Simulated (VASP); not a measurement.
# Zn9HS9 (a cell with a defect) in VASP: relaxation of the atoms with PBE

Aim: the relaxation of the atoms of Zn9HS9 (a cell with a defect) with PBE.

Program: VASP 6.6.1. These are calculated values, not measurements. Logs are shortened: lines on timing, memory, paths and dates and some standing lists are left out, and cuts for length are marked.

## (1) The cell of the first run

The cell holds a defect, 19 atoms: a = 6.662 Å, b = 6.662 Å, c = 9.707 Å, α = 83.43°, β = 76.78°, γ = 60.00°.

## (2) Relaxation of the atoms, PBE (with an interstitial atom)

INCAR reads:

```
ALGO     = Normal         # electronic algorithm
EDIFF    = 1E-6           # SCF threshold, eV
EDIFFG   = -0.02          # ionic threshold
ENCUT    = 520            # plane-wave cutoff, eV
GGA      = PE             # functional
IBRION   = 2              # ionic algorithm
ISIF     = 2              # what is computed and relaxed
ISMEAR   = 0              # smearing method
LASPH    = T              # aspherical terms in the spheres
LCHARG   = F              # write CHGCAR
LREAL    = Auto         
LUSENCCL = F            
LWAVE    = F              # write WAVECAR
NELECT   = 164.0        
NELM     = 80             # most SCF steps
NSW      = 80             # ionic steps
PREC     = Accurate       # precision mode
SIGMA    = 0.02           # smearing width, eV
```

KPOINTS reads:

```
k-points
0
Gamma
  2 2 2
```

POSCAR reads:

```
Zn9HS9
1.0
    0.0000000000     -6.6618213961      0.0000000000
    5.7693065645     -3.3309106981      0.0000000000
    0.0000000000     -2.2206071320      9.4492875731
Zn S H
9 9 1
Direct
    0.6667007601      0.6666666667      0.9998977196
    0.3333674268      0.3333333333      0.9998977196
    0.0000340935      0.0000000000      0.9998977196
    0.4444128215      0.6666666667      0.6667615355
    0.1110794882      0.3333333333      0.6667615355
    0.7777461548      0.0000000000      0.6667615355
    0.2221345804      0.6666666667      0.3335962588
    0.8888012471      0.3333333333      0.3335962588
    0.5554679137      1.0000000000      0.3335962588
    0.5833715591      0.6666666667      0.2498853226
    0.2500382258      0.3333333333      0.2498853226
    0.9167048925      0.0000000000      0.2498853226
    0.1388135683      0.6666666667      0.5835592951
    0.8054802350      0.3333333333      0.5835592951
    0.4721469016      1.0000000000      0.5835592951
    0.3612407105      0.6666666667      0.9162778684
    0.0279073772      0.3333333333      0.9162778684
    0.6945740439      0.0000000000      0.9162778684
    0.3055968458      0.0035918361      0.1272561740
```

Potentials or basis: VASP PAW PBE potentials, release 64 (Zn, S, H).

The run is started by

```
cat potpaw_PBE.64/Zn/POTCAR potpaw_PBE.64/S/POTCAR potpaw_PBE.64/H/POTCAR > POTCAR
mpirun -np 1 vasp_std > vasp.out
```

OUTCAR:

```text
EDIFF = 1E-6
   EDIFFG = -0.02
   ENCUT = 520
   GGA = PE
   IBRION = 2
   ISIF = 2
   ISMEAR = 0
   LASPH = T
   LREAL = Auto
   NELECT = 164.0
   NELM = 80
   NSW = 80
   PREC = Accurate

 ion  position               nearest neighbor table
   1  0.667  0.667  1.000-  16 2.36  18 2.36  17 2.36  10 2.36
   2  0.333  0.333  1.000-  18 2.36  17 2.36  16 2.36  11 2.36
   3  0.000  0.000  1.000-  16 2.36  17 2.36  18 2.36  12 2.36
   4  0.444  0.667  0.667-  15 2.36  13 2.36  14 2.36  16 2.36
   5  0.111  0.333  0.667-  15 2.36  14 2.36  13 2.36  17 2.36
   6  0.778  0.000  0.667-  13 2.36  15 2.36  14 2.36  18 2.36
[... 10 lines left out ...]
  17  0.028  0.333  0.916-   3 2.36   2 2.36   1 2.36   5 2.36
  18  0.695  0.000  0.916-   2 2.36   3 2.36   1 2.36   6 2.36
  19  0.306  0.004  0.127-

  LATTYP: Found a base centered monoclinic cell.
 ALAT       =     6.6618213961
 B/A-ratio  =     1.7320508076
 C/A-ratio  =     1.4570648061
 COS(beta)  =    -0.2287704239

  Lattice vectors:

 A1 = (   5.7693065645,   3.3309106980,   0.0000000000)
 A2 = (  -5.7693065645,   3.3309106981,   0.0000000000)
 A3 = (   0.0000000000,  -2.2206071320,   9.4492875731)

Analysis of symmetry for initial positions (statically):
=====================================================================
 Subroutine PRICEL returns:
 Original cell was already a primitive cell.

 Routine SETGRP: Setting up the symmetry group for a
 base centered monoclinic supercell.

 Subroutine GETGRP returns: Found  1 space group operations
 (whereof  1 operations were pure point group operations)
 out of a pool of  4 trial point group operations.

The static configuration has the point symmetry C_1 .

Analysis of symmetry for dynamics (positions and initial velocities):
=====================================================================
 Subroutine PRICEL returns:
 Original cell was already a primitive cell.

 Routine SETGRP: Setting up the symmetry group for a
 base centered monoclinic supercell.

 Subroutine GETGRP returns: Found  1 space group operations
 (whereof  1 operations were pure point group operations)
 out of a pool of  4 trial point group operations.

The dynamic configuration has the point symmetry C_1 .

 Subroutine INISYM returns: Found  1 space group operations
 (whereof  1 operations are pure point group operations),
 and found     1 'primitive' translations

----------------------------------------------------------------------------------------

                                     Primitive cell

  volume of cell :     363.1748

  direct lattice vectors                    reciprocal lattice vectors
     0.000000000 -6.661821396  0.000000000    -0.086665528 -0.150109098 -0.035276028
     5.769306564 -3.330910698  0.000000000     0.173331056  0.000000000  0.000000000
     0.000000000 -2.220607132  9.449287573     0.000000000  0.000000000  0.105828084

  length of vectors
     6.661821396  6.661821396  9.706705501     0.176884293  0.173331056  0.105828084

  position of ions in fractional coordinates (direct lattice)
     0.666700760  0.666666667  0.999897720
     0.333367427  0.333333333  0.999897720
     0.000034093  0.000000000  0.999897720
     0.444412822  0.666666667  0.666761536
     0.111079488  0.333333333  0.666761536
     0.777746155  0.000000000  0.666761536
[... 11 lines left out ...]
     0.694574044  0.000000000  0.916277868
     0.305596846  0.003591836  0.127256174

  ion indices of the primitive-cell ions
   primitive index   ion index
                 1           1
                 2           2
                 3           3
                 4           4
                 5           5
                 6           6
[... 11 lines left out ...]
                18          18
                19          19

----------------------------------------------------------------------------------------

 KPOINTS: k-points

Automatic generation of k-mesh.
 Grid dimensions read from file:
 generate k-points for:    2    2    2

 Generating k-lattice:

  Cartesian coordinates                     Fractional coordinates (reciprocal lattice)
    -0.043332764 -0.075054549 -0.017638014     0.500000000  0.000000000  0.000000000
     0.086665528  0.000000000  0.000000000     0.000000000  0.500000000  0.000000000
     0.000000000  0.000000000  0.052914042     0.000000000  0.000000000  0.500000000

  Length of vectors
     0.088442147  0.086665528  0.052914042

  Shift w.r.t. Gamma in fractional coordinates (k-lattice)
     0.000000000  0.000000000  0.000000000

 Subroutine IBZKPT returns following result:
 ===========================================

 Found      8 irreducible k-points:

 Following reciprocal coordinates:
            Coordinates               Weight
  0.000000  0.000000  0.000000      1.000000
  0.500000  0.000000  0.000000      1.000000
  0.500000  0.500000  0.000000      1.000000
  0.000000  0.500000  0.000000      1.000000
  0.000000  0.000000  0.500000      1.000000
  0.500000  0.000000  0.500000      1.000000
  0.500000  0.500000  0.500000      1.000000
  0.000000  0.500000  0.500000      1.000000
   k-points           NKPTS =      8   k-points in BZ     NKDIM =      8   number of bands    NBANDS=     98
   number of dos      NEDOS =    301   number of ions     NIONS =     19
   total plane-waves  NPLWV = 180000
   dimension x,y,z NGX =    50 NGY =   50 NGZ =   72
   dimension x,y,z NGXF=   100 NGYF=  100 NGZF=  144
   ions per type =               9   9   1
   NGX,Y,Z   is equivalent  to a cutoff of  12.48, 12.48, 12.33 a.u.
   NGXF,Y,Z  is equivalent  to a cutoff of  24.96, 24.96, 24.66 a.u.
 SYSTEM =  unknown system
   PREC   = accura    normal or accurate (medium, high low for compatibility)
   ISTART =      0    job   : 0-new  1-cont  2-samecut
   ICHARG =      2    charge: 1-file 2-atom 10-const
   ISPIN  =      1    spin polarized calculation?
   LNONCOLLINEAR =      F non collinear calculations
   LSORBIT =      F    spin-orbit coupling
   LASPH  =      T    aspherical Exc in radial PAW
   ENCUT  =  520.0 eV  38.22 Ry    6.18 a.u.  12.39 12.39 18.05*2*pi/ulx,y,z
   NELM   =     80;   NELMIN=  2; NELMDL= -5     # of ELM steps
   EDIFF  = 0.1E-05   stopping-criterion for ELM
   LREAL  =      T    real-space projection
   EDIFFG = -.2E-01   stopping-criterion for IOM
   NSW    =     80    number of steps for IOM
   IBRION =      2    ionic relax: 0-MD 1-quasi-New 2-CG
   NFREE  =      1    steps in history (QN), initial steepest desc. (CG)
   ISIF   =      2    stress and relaxation
   ISYM   =      2    0-nonsym 1-usesym 2-fastsym
   POTIM  = 0.5000    time-step for ionic-motion
   TEBEG  =    0.0;   TEEND  =   0.0 temperature during run
   PSTRESS=    0.0 pullay stress
   NELECT =     164.0000    total number of electrons
   NUPDOWN=      -1.0000    fix difference up-down
   EMIN   =  10.00;   EMAX   =-10.00  energy-range for DOS
   EFERMI =   0.00;   METHOD = LEGACY
   ISMEAR =     0;   SIGMA  =   0.02  broadening in eV -4-tet -1-fermi 0-gaus
   EFERMI_NEDOS =   21; number of points for ismear=-14 and -15
   IALGO  =     38    algorithm
   IMIX   =      4    mixing-type and parameters
     AMIX     =   0.40;   BMIX     =  1.00
     AMIX_MAG =   1.60;   BMIX_MAG =  1.00
  volume/ion in A,a.u.               =      19.11       128.99
  Fermi-wavevector in a.u.,A,eV,Ry     =   1.255984  2.373466 21.463145  1.577497
  Thomas-Fermi vector in A             =   2.389714
   LORBIT       =      0    0 simple, 1 ext, 2 COOP (PROOUT), +10 PAW based schemes
   GGA     = PE    functional components
   LHFCALC =     F    Hartree Fock is set to
   AEXX    =    0.0000 exact exchange contribution
   IVDW    =     0    specifies the selected vdW correction
   LEPSILON=     F    determine dielectric tensor
   LRPA    =     F    only Hartree local field effects (RPA)
 conjugate gradient relaxation of ions
 non-spin polarized calculation
 Gauss-broadening in eV      SIGMA  =   0.02
  energy-cutoff  :      520.00
  volume of cell :      363.17
 maximum number of plane-waves:      9832
 NGX is ok and might be reduce to    50

--------------------------------------- Ionic step        1  -------------------------------------------

 number of electron     164.0000007 magnetization

 Free energy of the ion-electron system (eV)
  ---------------------------------------------------
  ext. energy  EPLUGINS =         0.00000000
  ---------------------------------------------------
  free energy    TOTEN  =       -58.94020189 eV

  energy without entropy =      -58.94020189  energy(sigma->0) =      -58.94020189

------------------------ aborting loop because EDIFF is reached ----------------------------------------

  FORCE on cell =-STRESS in cart. coord.  units (eV):
  Direction    XX          YY          ZZ          XY          YZ          ZX
  --------------------------------------------------------------------------------------
  -------------------------------------------------------------------------------------
  Total        9.7510704      9.6276248     10.1645298     -0.0035934     -0.0786687      0.0389310
  in kB       43.0177018     42.4731110     44.8417146     -0.0158528     -0.3470538      0.1717476
  external PRESSURE =      43.4441758 kB  Pullay stress =       0.0000000 kB
[... 140 lines left out ...]
  FREE ENERGIE OF THE ION-ELECTRON SYSTEM (eV)
  ---------------------------------------------------
  free  energy   TOTEN  =       -59.2132317815 eV

  energy  without entropy=      -59.2132317815  energy(sigma->0) =      -59.21323178

[... ionic steps 4 to 20 ...]

--------------------------------------- Ionic step       21  -------------------------------------------

 number of electron     164.0000030 magnetization

------------------------ aborting loop because EDIFF is reached ----------------------------------------
[... 101 lines left out ...]
--------------------------------------- Ionic step       23  -------------------------------------------

 number of electron     164.0000029 magnetization

 Free energy of the ion-electron system (eV)
  ---------------------------------------------------
  ext. energy  EPLUGINS =         0.00000000
  ---------------------------------------------------
  free energy    TOTEN  =       -59.97861382 eV

  energy without entropy =      -59.97861382  energy(sigma->0) =      -59.97861382

 E-fermi :   3.0313     XC(G=0):  -9.6456

 val. band max:        2.9292493914   @ k =   0.0000   0.0000   0.5000
 cond. band min:       4.4533308910   @ k =   0.0000   0.0000   0.0000
 fundamental gap:      1.5240814997
 Fermi energy:         3.0313013110

 k-point     1 :       0.0000    0.0000    0.0000
  band No.  band energies     occupation
      1     -11.1034      2.00000
      2     -10.5287      2.00000
      3     -10.2136      2.00000
      4     -10.0823      2.00000
      5     -10.0806      2.00000
      6     -10.0230      2.00000
[... 765 lines left out ...]
     93       7.2635      0.00000
     94       7.4247      0.00000
 [bands above 94 left out]

------------------------ aborting loop because EDIFF is reached ----------------------------------------

  FORCE on cell =-STRESS in cart. coord.  units (eV):
  Direction    XX          YY          ZZ          XY          YZ          ZX
  --------------------------------------------------------------------------------------
  -------------------------------------------------------------------------------------
  Total        9.0888608      9.1550993     10.9737172      0.0270691     -0.0338060      0.0047860
  in kB       40.0963061     40.3885234     48.4115156      0.1194176     -0.1491383      0.0211140
  external PRESSURE =      42.9654484 kB  Pullay stress =       0.0000000 kB
[... 34 lines left out ...]
  FREE ENERGIE OF THE ION-ELECTRON SYSTEM (eV)
  ---------------------------------------------------
  free  energy   TOTEN  =       -59.9786138244 eV

  energy  without entropy=      -59.9786138244  energy(sigma->0) =      -59.97861382

 reached required accuracy - stopping structural energy minimisation
```

Wall time 39 min (1 × NVIDIA H100 80GB with 1 thread of AMD EPYC 7R13 (Zen 3), shared host); peak memory 1.5 GiB.

Results:

```
Free energy                  : -59.9786 eV
Energy gained by relaxing    : 54.7 meV/atom
Ionic steps                  : 23
Largest force after relaxing : 0.017 eV/Å
```

Forces on the atoms (eV/Å):
```
Zn   0.003  0.001  0.001
Zn   0.000 -0.001 -0.002
Zn   0.001 -0.014  0.010
Zn  -0.001  0.004  0.007
Zn  -0.001  0.005  0.008
Zn   0.000 -0.004  0.013
Zn  -0.004  0.004  0.003
Zn   0.001  0.004  0.002
Zn   0.000 -0.001 -0.007
S    0.004  0.003 -0.003
S   -0.006  0.002 -0.006
S    0.000  0.002  0.001
S    0.004 -0.003 -0.004
S   -0.004 -0.003 -0.003
S    0.000  0.006  0.002
S    0.005 -0.006 -0.011
S   -0.005 -0.005 -0.007
S    0.002  0.004 -0.003
H    0.000  0.002 -0.002
```

The path:
```tsv
step	energy change (eV)	largest force (eV/Å)	pressure (GPa)
1	0.0000	0.6680	4.34
2	-0.1485	0.6278	4.35
3	-0.2730	0.6929	4.49
4	-0.3883	0.6190	4.43
5	-0.6749	0.5227	4.30
6	-0.7506	0.7247	4.24
7	-0.8258	0.5649	4.23
8	-0.8315	0.5921	4.22
9	-0.9395	0.3503	4.26
10	-0.9454	0.3085	4.30
11	-0.9854	0.1950	4.33
12	-1.0047	0.1820	4.39
13	-1.0187	0.1193	4.35
14	-1.0222	0.1240	4.33
15	-1.0318	0.0802	4.33
16	-1.0332	0.0755	4.33
17	-1.0361	0.0468	4.32
18	-1.0362	0.0569	4.32
19	-1.0375	0.0346	4.32
20	-1.0376	0.0349	4.32
21	-1.0382	0.0234	4.31
22	-1.0382	0.0243	4.31
23	-1.0384	0.0172	4.30
```

Final structure:
```
Zn S H
1.0
     0.00000   -6.66182    0.00000
     5.76931   -3.33091    0.00000
     0.00000   -2.22061    9.44929
Zn S H
9 9 1
Direct
  0.60730 0.72495 0.00507
  0.33205 0.27350 0.00578
  0.05201 0.99999 0.00288
  0.44312 0.66097 0.67413
  0.10403 0.33974 0.67365
  0.78256 0.00034 0.67219
  0.22396 0.67123 0.33393
  0.89435 0.32993 0.33407
  0.55136 0.00039 0.34218
  0.58735 0.66543 0.25569
  0.25211 0.33554 0.25605
  0.91136 0.00051 0.25495
  0.14064 0.66709 0.58214
  0.80714 0.33370 0.58222
  0.46946 0.00023 0.59341
  0.36142 0.63044 0.91656
  0.99213 0.36945 0.91609
  0.73082 0.99992 0.91460
  0.31245 0.00023 0.06160
```

Levels at points of the mesh, in eV from the Fermi level:
| k point | band 80 | band 81 | band 82 | band 83 | band 84 | band 85 |
| --- | --- | --- | --- | --- | --- | --- |
| (0.00, 0.00, 0.00) | -0.98 | -0.98 | -0.37 | 1.42 | 1.99 | 2.55 |
| (0.50, 0.00, 0.00) | -1.72 | -1.60 | -0.64 | 2.28 | 2.63 | 2.83 |
| (0.50, 0.50, 0.00) | -1.71 | -1.60 | -0.65 | 2.28 | 2.63 | 2.83 |
| (0.00, 0.50, 0.00) | -1.67 | -1.57 | -0.64 | 2.18 | 2.88 | 2.93 |
| (0.00, 0.00, 0.50) | -1.07 | -1.07 | -0.10 | 1.87 | 2.02 | 2.74 |
| (0.50, 0.00, 0.50) | -1.78 | -1.70 | -0.67 | 2.18 | 2.80 | 2.90 |
| (0.50, 0.50, 0.50) | -1.78 | -1.70 | -0.67 | 2.18 | 2.79 | 2.90 |
| (0.00, 0.50, 0.50) | -1.89 | -1.68 | -0.72 | 2.28 | 2.63 | 2.86 |

Caveat: the k points lie up to 0.56 Å⁻¹ apart; the cell carries a net charge on a neutralising background, which shifts energy and pressure; the cell differs from its parent crystal (with an interstitial atom); the cell is charged against a uniform background, so pressure and absolute levels hang on convention.
